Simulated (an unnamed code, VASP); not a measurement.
One calculation of SnSe, two programs

Contents of POSCAR:

```
SnSe
1.0
    0.0000000000      3.3300023258      3.3300023258
    3.3300023258      0.0000000000      3.3300023258
    3.3300023258      3.3300023258      0.0000000000
Sn Se
1 1
Direct
    0.0000000000      0.0000000000      0.0000000000
    0.2500000000      0.2500000000      0.2500000000
```

Contents of INCAR.step1:

```
PREC = Accurate
ENCUT = 520
ISMEAR = -1
SIGMA = 0.02
LREAL = F
LASPH = T
NELM = 60
NBANDS = 17
GGA = PE
ALGO = Normal
EDIFF = 1E-4
LWAVE = T
LCHARG = F
```

File INCAR.step2:

```
PREC = Accurate
ENCUT = 520
EDIFF = 1E-7
ISMEAR = -1
SIGMA = 0.02
LREAL = F
LASPH = T
NELM = 60
ALGO = Normal
ISIF = 2
LWAVE = F
LCHARG = T
METAGGA = R2SCAN
LMIXTAU = T
LELF = T
LVHAR = T
NBANDS = 17
ISTART = 1
```

Contents of KPOINTS:

```
regular mesh
0
Gamma
  6 6 6
```

Input for the unnamed code:

```yaml
crystal:
  lattice:
    - [0.0, 3.3300023258, 3.3300023258]
    - [3.3300023258, 0.0, 3.3300023258]
    - [3.3300023258, 3.3300023258, 0.0]
  atoms:
    - { symbol: Sn, position: [0.0, 0.0, 0.0] }
    - { symbol: Se, position: [0.25, 0.25, 0.25] }
kpoints:
  mp_grid: { grid: [6, 6, 6] }
hamiltonian:
  xc: r2scan
scf:
  occupations: { method: fermi_dirac, width: 0.02 }
  n_extra_bands: 4
output:
  forces: true
  stress: true
  eigenvalues: true
```

Alike in both runs: task single point; functional r2SCAN; k mesh 6 × 6 × 6; occupations fermi-dirac, width 0.02 eV; no spin polarisation.

```csv
,VASP,unnamed code
version,VASP 6.6.1,unnamed code
potentials or method,"VASP PAW PBE potentials, release 64 (Sn_d, Se)","plane waves, PAW"
plane-wave cutoff (eV),520,500
valence electrons in the cell,20,30
```

|  | VASP | unnamed code | unnamed code less VASP |
| --- | --- | --- | --- |
| pressure (GPa) | 1.1 | 1.1 | 0.00 |

VASP's potentials were made for PBE, not for r2SCAN. With one functional, cell and mesh, what is left measures potentials, basis and numerics. VASP's potentials hold 20 valence electrons a cell and the unnamed code's 30, so a difference there can come from the potentials and not from the codes.

Cost of the runs:

|  | unnamed code | VASP |
| --- | --- | --- |
| wall time | 2.9 s | not given |
| run on | 2 threads | 1 core |
| processor | Arm Neoverse V2 | Intel Xeon 6975P-C (Granite Rapids) |
| launch command | `dft run input.yaml --threads 2 --pin off --max-ram 2764MiB --backend cpu --events-out ev --progress --plain --runs-dir out` | `mpirun -np 1 vasp_std > vasp.out` |

Each run was timed once on a host shared with other jobs, which can slow it. A run may also have computed things that aren't shown. The unnamed code was a development build. These times show the scale of the cost.
